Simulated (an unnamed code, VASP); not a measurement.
## TaBe in VASP and in the unnamed code

```
CELL_PARAMETERS angstrom
0.00000 3.06458 3.06458
3.06458 0.00000 3.06458
3.06458 3.06458 0.00000
ATOMIC_POSITIONS crystal
Ta 0.00000 0.00000 0.00000
Ta 0.25000 0.25000 0.25000
Be 0.50000 0.50000 0.50000
Be 0.75000 0.75000 0.75000
```

Alike in both runs: task relaxation of cell and atoms; functional PBE; k mesh 14 × 14 × 14; occupations gaussian, width 0.1 eV; no spin polarisation.

|  | VASP | unnamed code |
| --- | --- | --- |
| version | VASP 6.6.1 | unnamed code |
| potentials or method | VASP PAW PBE potentials, release 64 (Ta_pv, Be) | scalar-relativistic, plane waves, PAW |
| plane-wave cutoff (eV) | 600 | 420 |
| valence electrons in the cell | 26 | 30 |

VASP gave:

* gap on the k mesh at the Fermi level, each at its own relaxed structure (eV): none
* relaxed volume (Å³/atom): 14.44
* relaxed length of the cell vector where the two differ most in proportion (Å): 4.339

Estimate the unnamed code's values.

gap on the k mesh at the Fermi level, each at its own relaxed structure (eV): none; relaxed volume (Å³/atom): 14.42; relaxed length of the cell vector where the two differ most in proportion (Å): 4.337.

A gap of «none» marks a metal or a gap that the smearing closes. VASP's potentials hold 26 valence electrons a cell and the unnamed code's 30, so a difference there can come from the potentials and not from the codes.

Spin-orbit coupling is off throughout.

How long it took:

|  | VASP | unnamed code |
| --- | --- | --- |
| wall time | not given | 23 s |
| run on | 1 core | 1 thread |
| processor | virtual AMD Turin | Arm Neoverse V2 |
| launch command | `mpirun -np 1 vasp_std > vasp.out` | `dft run input.yaml --threads 1 --pin off --max-ram 2560MiB --backend cpu --events-out ev --progress --plain --runs-dir out` |

Each run was timed once on a host shared with other jobs, which can slow it. The unnamed code's time covers its whole relaxation, of 4 steps. The unnamed code was a development build. These times show the scale of the cost.
